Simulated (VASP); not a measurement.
# MoS2 in VASP: single point with PBE+D3(BJ)

Aim: the single point of MoS2 with PBE+D3(BJ).

Program: VASP 6.6.1. These are calculated values, not measurements. Logs are shortened: lines on timing, memory, paths and dates and some standing lists are left out, and cuts for length are marked.

## Step 1: The cell of the first run

The cell holds a sheet with vacuum, 15 atoms: a = 3.160 Å, b = 3.160 Å, c = 43.730 Å, α = 90.00°, β = 90.00°, γ = 120.00°.

## Step 2: Single point, PBE+D3(BJ)

Contents of INCAR:

```
SYSTEM = MoS2
PREC = Accurate
ENCUT = 520
EDIFF = 1E-6
ISMEAR = 0
SIGMA = 0.01
LREAL = Auto
LASPH = .True.
NELM = 60
ALGO = Normal
ISIF = 2
LWAVE = .False.
LCHARG = .False.
LDIPOL = .True.
IDIPOL = 3
DIPOL = 0.5 0.5 0.500
GGA = PE
IVDW = 12
NBANDS = 78
```

Contents of KPOINTS:

```
regular mesh
0
Gamma
  12 12 1
  0 0 0
```

Contents of POSCAR:

```
MoS2
1.0
    3.1600000000      0.0000000000      0.0000000000
   -1.5800000000      2.7366402760      0.0000000000
    0.0000000000      0.0000000000     43.7300000000
S Mo
10 5
Direct
    0.6666666667      0.3333333333      0.1878017085
    0.6666666667      0.3333333333      0.2593314699
    0.3333333333      0.6666666667      0.3261186517
    0.3333333333      0.6666666667      0.3975750506
    0.6666666667      0.3333333333      0.4642732030
    0.6666666667      0.3333333333      0.5357272202
    0.3333333333      0.6666666667      0.6024246305
    0.3333333333      0.6666666667      0.6738810299
    0.6666666667      0.3333333333      0.7406686374
    0.6666666667      0.3333333333      0.8121983984
    0.3333333333      0.6666666667      0.2235851463
    0.6666666667      0.3333333333      0.3618474214
    0.3333333333      0.6666666667      0.5000002113
    0.6666666667      0.3333333333      0.6381522601
    0.3333333333      0.6666666667      0.7764149608
```

Potentials or basis: VASP PAW PBE potentials, release 64 (S, Mo_sv).

The run is started by

```
$ cat potpaw_PBE.64/S/POTCAR potpaw_PBE.64/Mo_sv/POTCAR > POTCAR
$ mpirun -np 1 vasp_std > vasp.out
```

OUTCAR:

```text
SYSTEM = MoS2
   PREC = Accurate
   ENCUT = 520
   EDIFF = 1E-6
   ISMEAR = 0
   LREAL = Auto
   LASPH = .True.
   NELM = 60
   ISIF = 2
   GGA = PE
   IVDW = 12
 IVDW          = 12

 ion  position               nearest neighbor table
   1  0.667  0.333  0.188-  11 2.40  11 2.40  11 2.40
   2  0.667  0.333  0.259-  11 2.40  11 2.40  11 2.40
   3  0.333  0.667  0.326-  12 2.40  12 2.40  12 2.40
   4  0.333  0.667  0.398-  12 2.40  12 2.40  12 2.40
   5  0.667  0.333  0.464-  13 2.40  13 2.40  13 2.40
   6  0.667  0.333  0.536-  13 2.40  13 2.40  13 2.40
   7  0.333  0.667  0.602-  14 2.40  14 2.40  14 2.40
   8  0.333  0.667  0.674-  14 2.40  14 2.40  14 2.40
   9  0.667  0.333  0.741-  15 2.40  15 2.40  15 2.40
  10  0.667  0.333  0.812-  15 2.40  15 2.40  15 2.40
  11  0.333  0.667  0.224-   2 2.40   2 2.40   2 2.40   1 2.40   1 2.40   1 2.40
  12  0.667  0.333  0.362-   4 2.40   4 2.40   4 2.40   3 2.40   3 2.40   3 2.40
  13  0.333  0.667  0.500-   5 2.40   5 2.40   5 2.40   6 2.40   6 2.40   6 2.40
  14  0.667  0.333  0.638-   7 2.40   7 2.40   7 2.40   8 2.40   8 2.40   8 2.40
  15  0.333  0.667  0.776-   9 2.40   9 2.40   9 2.40  10 2.40  10 2.40  10 2.40

  LATTYP: Found a hexagonal cell.
 ALAT       =     3.1600000000
 C/A-ratio  =    13.8386075949

  Lattice vectors:

 A1 = (   3.1600000000,   0.0000000000,   0.0000000000)
 A2 = (  -1.5800000000,   2.7366402760,   0.0000000000)
 A3 = (   0.0000000000,   0.0000000000,  43.7300000000)

Analysis of symmetry for initial positions (statically):
=====================================================================
 Subroutine PRICEL returns:
 Original cell was already a primitive cell.

 Routine SETGRP: Setting up the symmetry group for a
 hexagonal supercell.

 Subroutine GETGRP returns: Found 12 space group operations
 (whereof 12 operations were pure point group operations)
 out of a pool of 24 trial point group operations.

The static configuration has the point symmetry D_3h.

Analysis of symmetry for dynamics (positions and initial velocities):
=====================================================================
 Subroutine PRICEL returns:
 Original cell was already a primitive cell.

 Routine SETGRP: Setting up the symmetry group for a
 hexagonal supercell.

 Subroutine GETGRP returns: Found 12 space group operations
 (whereof 12 operations were pure point group operations)
 out of a pool of 24 trial point group operations.

The dynamic configuration has the point symmetry D_3h.

 Subroutine INISYM returns: Found 12 space group operations
 (whereof 12 operations are pure point group operations),
 and found     1 'primitive' translations

----------------------------------------------------------------------------------------

                                     Primitive cell

  volume of cell :     378.1676

  direct lattice vectors                    reciprocal lattice vectors
     3.160000000  0.000000000  0.000000000     0.316455696  0.182705781  0.000000000
    -1.580000000  2.736640276  0.000000000     0.000000000  0.365411563  0.000000000
     0.000000000  0.000000000 43.730000000     0.000000000  0.000000000  0.022867597

  length of vectors
     3.160000000  3.160000000 43.730000000     0.365411563  0.365411563  0.022867597

  position of ions in fractional coordinates (direct lattice)
     0.666666667  0.333333333  0.187801708
     0.666666667  0.333333333  0.259331470
     0.333333333  0.666666667  0.326118652
     0.333333333  0.666666667  0.397575051
     0.666666667  0.333333333  0.464273203
     0.666666667  0.333333333  0.535727220
     0.333333333  0.666666667  0.602424631
     0.333333333  0.666666667  0.673881030
     0.666666667  0.333333333  0.740668637
     0.666666667  0.333333333  0.812198398
     0.333333333  0.666666667  0.223585146
     0.666666667  0.333333333  0.361847421
     0.333333333  0.666666667  0.500000211
     0.666666667  0.333333333  0.638152260
[... 33 lines left out ...]
     0.000000000  0.000000000  0.022867597     0.000000000  0.000000000  1.000000000

  Length of vectors
     0.030450964  0.030450964  0.022867597

  Shift w.r.t. Gamma in fractional coordinates (k-lattice)
     0.000000000  0.000000000  0.000000000

 Subroutine IBZKPT returns following result:
 ===========================================

 Found     19 irreducible k-points:

 Following reciprocal coordinates:
            Coordinates               Weight
  0.000000  0.000000  0.000000      1.000000
  0.083333 -0.000000  0.000000      6.000000
  0.166667  0.000000  0.000000      6.000000
  0.250000  0.000000  0.000000      6.000000
  0.333333 -0.000000  0.000000      6.000000
  0.416667 -0.000000  0.000000      6.000000
[... 11 lines left out ...]
  0.333333  0.250000  0.000000     12.000000
  0.333333  0.333333  0.000000      2.000000
   k-points           NKPTS =     19   k-points in BZ     NKDIM =     19   number of bands    NBANDS=     78
   number of dos      NEDOS =    301   number of ions     NIONS =     15
   total plane-waves  NPLWV = 193536
   dimension x,y,z NGX =    24 NGY =   24 NGZ =  336
   dimension x,y,z NGXF=    48 NGYF=   48 NGZF=  672
   ions per type =              10   5
   NGX,Y,Z   is equivalent  to a cutoff of  12.63, 12.63, 12.77 a.u.
   NGXF,Y,Z  is equivalent  to a cutoff of  25.25, 25.25, 25.55 a.u.
 SYSTEM =  MoS2
   PREC   = accura    normal or accurate (medium, high low for compatibility)
   ISTART =      0    job   : 0-new  1-cont  2-samecut
   ICHARG =      2    charge: 1-file 2-atom 10-const
   ISPIN  =      1    spin polarized calculation?
   LNONCOLLINEAR =      F non collinear calculations
   LSORBIT =      F    spin-orbit coupling
   LASPH  =      T    aspherical Exc in radial PAW
   ENCUT  =  520.0 eV  38.22 Ry    6.18 a.u.   5.88  5.88 81.31*2*pi/ulx,y,z
   NELM   =     60;   NELMIN=  2; NELMDL= -5     # of ELM steps
   EDIFF  = 0.1E-05   stopping-criterion for ELM
   LREAL  =      T    real-space projection
   EDIFFG = 0.1E-04   stopping-criterion for IOM
   NSW    =      0    number of steps for IOM
   IBRION =     -1    ionic relax: 0-MD 1-quasi-New 2-CG
   NFREE  =      0    steps in history (QN), initial steepest desc. (CG)
   ISIF   =      2    stress and relaxation
   ISYM   =      2    0-nonsym 1-usesym 2-fastsym
   POTIM  = 0.5000    time-step for ionic-motion
   TEBEG  =    0.0;   TEEND  =   0.0 temperature during run
   PSTRESS=    0.0 pullay stress
   NELECT =     130.0000    total number of electrons
   NUPDOWN=      -1.0000    fix difference up-down
   EMIN   =  10.00;   EMAX   =-10.00  energy-range for DOS
   EFERMI =   0.00;   METHOD = LEGACY
   ISMEAR =     0;   SIGMA  =   0.01  broadening in eV -4-tet -1-fermi 0-gaus
   EFERMI_NEDOS =   21; number of points for ismear=-14 and -15
   IALGO  =     38    algorithm
   IMIX   =      4    mixing-type and parameters
     AMIX     =   0.40;   BMIX     =  1.00
     AMIX_MAG =   1.60;   BMIX_MAG =  1.00
  volume/ion in A,a.u.               =      25.21       170.13
  Fermi-wavevector in a.u.,A,eV,Ry     =   1.146818  2.167172 17.894269  1.315192
  Thomas-Fermi vector in A             =   2.283501
   LORBIT       =      0    0 simple, 1 ext, 2 COOP (PROOUT), +10 PAW based schemes
   GGA     = PE    functional components
   LHFCALC =     F    Hartree Fock is set to
   AEXX    =    0.0000 exact exchange contribution
   IVDW    =    12    specifies the selected vdW correction
   LEPSILON=     F    determine dielectric tensor
   LRPA    =     F    only Hartree local field effects (RPA)
 non-spin polarized calculation
 Gauss-broadening in eV      SIGMA  =   0.01
  energy-cutoff  :      520.00
  volume of cell :      378.17
 maximum number of plane-waves:     10240
 NGX is ok and might be reduce to    24
   NGX = 11   NGY = 11   NGZ =163

 dipolmoment           0.000000      0.000000      0.000000 electrons x Angstroem

 number of electron     130.0000000 magnetization

 dipolmoment           0.000000      0.000000     -0.000001 electrons x Angstroem

 Free energy of the ion-electron system (eV)
  ---------------------------------------------------
  ext. energy  EPLUGINS =         0.00000000
  ---------------------------------------------------
  free energy    TOTEN  =      -108.97409765 eV

  energy without entropy =     -108.97409765  energy(sigma->0) =     -108.97409765

 E-fermi :   3.9324     XC(G=0):  -7.8323

 val. band max:        3.8114278382   @ k =   0.0000   0.0000   0.0000
 cond. band min:       4.6950993807   @ k =   0.1667   0.1667   0.0000
 fundamental gap:      0.8836715425
 Fermi energy:         3.9323556219

 k-point     1 :       0.0000    0.0000    0.0000
  band No.  band energies     occupation
      1     -57.7222      2.00000
      2     -57.7217      2.00000
      3     -57.7210      2.00000
      4     -57.7196      2.00000
      5     -57.7184      2.00000
      6     -31.8786      2.00000
[... 1509 lines left out ...]
     76       6.6601      0.00000
     77       6.6809      0.00000
 [bands above 77 left out]

------------------------ aborting loop because EDIFF is reached ----------------------------------------

 vacuum level on the upper side and lower side of the slab       (xc-potential included)        -0.212        -0.212

 Edisp (eV)   -6.15405

 E8    (eV) :    -2.5147

  FORCE on cell =-STRESS in cart. coord.  units (eV):
  Direction    XX          YY          ZZ          XY          YZ          ZX
  --------------------------------------------------------------------------------------
  -------------------------------------------------------------------------------------
  Total      -1.60739    -1.60739    -0.31253     0.00000    -0.00000     0.00000
  in kB      -6.81000    -6.81000    -1.32407     0.00000    -0.00000     0.00000
  external pressure =       -4.98 kB  Pullay stress =        0.00 kB

 VOLUME and BASIS-vectors are now :
 -----------------------------------------------------------------------------
  energy-cutoff  :      520.00
  volume of cell :      378.17
      direct lattice vectors                 reciprocal lattice vectors
     3.160000000  0.000000000  0.000000000     0.316455696  0.182705781  0.000000000
    -1.580000000  2.736640276  0.000000000     0.000000000  0.365411563  0.000000000
     0.000000000  0.000000000 43.730000000     0.000000000  0.000000000  0.022867597

 POSITION                                       TOTAL-FORCE (eV/Angst)
 -----------------------------------------------------------------------------------
      1.58000      0.91221      8.21257        -0.000000     -0.000000      0.014297
      1.58000      0.91221     11.34057        -0.000000      0.000000     -0.013386
     -0.00000      1.82443     14.26117         0.000000      0.000000      0.017189
     -0.00000      1.82443     17.38596        -0.000000      0.000000     -0.013198
      1.58000      0.91221     20.30267         0.000000      0.000000      0.014486
      1.58000      0.91221     23.42735         0.000000      0.000000     -0.014486
     -0.00000      1.82443     26.34403        -0.000000      0.000000      0.013198
     -0.00000      1.82443     29.46882        -0.000000      0.000000     -0.017189
      1.58000      0.91221     32.38944        -0.000000      0.000000      0.013386
      1.58000      0.91221     35.51744        -0.000000     -0.000000     -0.014297
     -0.00000      1.82443      9.77738         0.000000      0.000000     -0.000594
      1.58000      0.91221     15.82359        -0.000000      0.000000     -0.001757
     -0.00000      1.82443     21.86501         0.000000      0.000000     -0.000000
      1.58000      0.91221     27.90640        -0.000000      0.000000      0.001757
     -0.00000      1.82443     33.95263         0.000000     -0.000000      0.000594
 -----------------------------------------------------------------------------------
    total drift:                                0.000000     -0.000000      0.000001

  FREE ENERGIE OF THE ION-ELECTRON SYSTEM (eV)
  ---------------------------------------------------
  free  energy   TOTEN  =      -115.1281439704 eV

  energy  without entropy=     -115.1281439704  energy(sigma->0) =     -115.12814397

 vacuum level on the upper side and lower side of the slab         8.831         8.831
```

Wall time 18 min (1 thread of Intel Xeon Platinum 8259CL at 2.50GHz (Skylake/Cascade Lake), shared host); peak memory 0.66 GiB.

What came out:

```yaml
Free_energy: -115.1281 eV
Largest_force: 0.017 eV/Å
Band_gap_on_the_k_mesh: 0.88 eV (least direct gap 1.68 eV)
Dispersion_energy_per_atom: -0.410 eV
```

Forces on the atoms (eV/Å):
```
S    0.000  0.000  0.014
S    0.000  0.000 -0.013
S    0.000  0.000  0.017
S    0.000  0.000 -0.013
S    0.000  0.000  0.014
S    0.000  0.000 -0.014
S    0.000  0.000  0.013
S    0.000  0.000 -0.017
S    0.000  0.000  0.013
S    0.000  0.000 -0.014
Mo   0.000  0.000 -0.001
Mo   0.000  0.000 -0.002
Mo   0.000  0.000  0.000
Mo   0.000  0.000  0.002
Mo   0.000  0.000  0.001
```

Levels at points of the mesh, in eV from the valence-band top:
| k point | band 61 | band 62 | band 63 | band 64 | band 65 | band 66 | band 67 | band 68 | band 69 | band 70 |
| --- | --- | --- | --- | --- | --- | --- | --- | --- | --- | --- |
| (0.00, 0.00, 0.00) | -1.08 | -0.62 | -0.32 | -0.12 | 0.00 | 2.08 | 2.08 | 2.09 | 2.09 | 2.10 |
| (0.50, 0.00, 0.00) | -1.45 | -1.40 | -1.36 | -1.33 | -1.31 | 1.60 | 1.61 | 1.63 | 1.64 | 1.65 |
